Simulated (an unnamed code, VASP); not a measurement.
## Two plane-wave programs on Sr

File INCAR:

```
PREC     = Accurate       # precision mode
ENCUT    = 520            # plane-wave cutoff, eV
EDIFF    = 1E-6           # SCF threshold, eV
ISMEAR   = 0              # smearing method
SIGMA    = 0.1            # smearing width, eV
LREAL    = F              # projectors in reciprocal space
LASPH    = T              # aspherical terms in the spheres
NELM     = 80             # most SCF steps
ALGO     = Fast           # electronic algorithm
ISIF     = 2              # what is computed and relaxed
LWAVE    = F              # write WAVECAR
LCHARG   = T              # write CHGCAR
GGA      = PS             # functional
LELF     = T              # ELF
LVHAR    = T            
NBANDS   = 17             # bands
```

Contents of KPOINTS:

```
Automatic mesh
0
Gamma
  12 12 12
```

Contents of POSCAR:

```
Sr
1.0
    4.6699047934      0.0000000000      0.0000000000
    0.0000000000      4.6699047934      0.0000000000
    0.0000000000      0.0000000000      4.7399533653
Sr
2
Direct
    0.0000000000      0.0000000000      0.0000000000
    0.5000000000      0.5000000000      0.5000000000
```

Input for the unnamed code:

```yaml
crystal:
  lattice:
    - [4.6699047934, 0.0, 0.0]
    - [0.0, 4.6699047934, 0.0]
    - [0.0, 0.0, 4.7399533653]
  atoms:
    - { symbol: Sr, position: [0.0, 0.0, 0.0] }
    - { symbol: Sr, position: [0.5, 0.5, 0.5] }
basis:
  ecutwfc: 420
kpoints:
  mp_grid: { grid: [12, 12, 12] }
hamiltonian:
  xc: pbesol
scf:
  occupations: { method: gaussian, width: 0.1 }
output:
  forces: true
  stress: true
  eigenvalues: true
```

Change from the starting cell: strain along c alone, the other axes held, atoms relaxed: +1.5 %.

Alike in both runs: task single point; functional PBEsol; k mesh 12 × 12 × 12; occupations gaussian, width 0.1 eV; no spin polarisation.

|  | VASP | unnamed code |
| --- | --- | --- |
| version | VASP 6.6.1 | unnamed code |
| potentials or method | VASP PAW PBE potentials, release 64 (Sr_sv) | scalar-relativistic, plane waves, PAW |
| plane-wave cutoff (eV) | 520 | 420 |
| valence electrons in the cell | 20 | 20 |

```tsv
	VASP	unnamed code	unnamed code less VASP
gap on the k mesh at the Fermi level (eV)	none	none	-
pressure (GPa)	-0.2	-0.2	-0.01
```

VASP's potentials were made for PBE, not for PBEsol. A gap of «none» marks a metal or a gap that the smearing closes. The functional is the same, so the differences come from potentials, cutoffs and numerics.

Run times:

- unnamed code: 4.3 s of wall time on 1 thread of an AMD EPYC 9R45 (Zen 5), started by `dft run input.yaml --threads 1 --pin off --max-ram 2560MiB --backend cpu --events-out ev --progress --plain --runs-dir out`.

Each run was timed once on a host shared with other jobs, which can slow it. A run may also have computed things that aren't shown. The unnamed code was a development build.
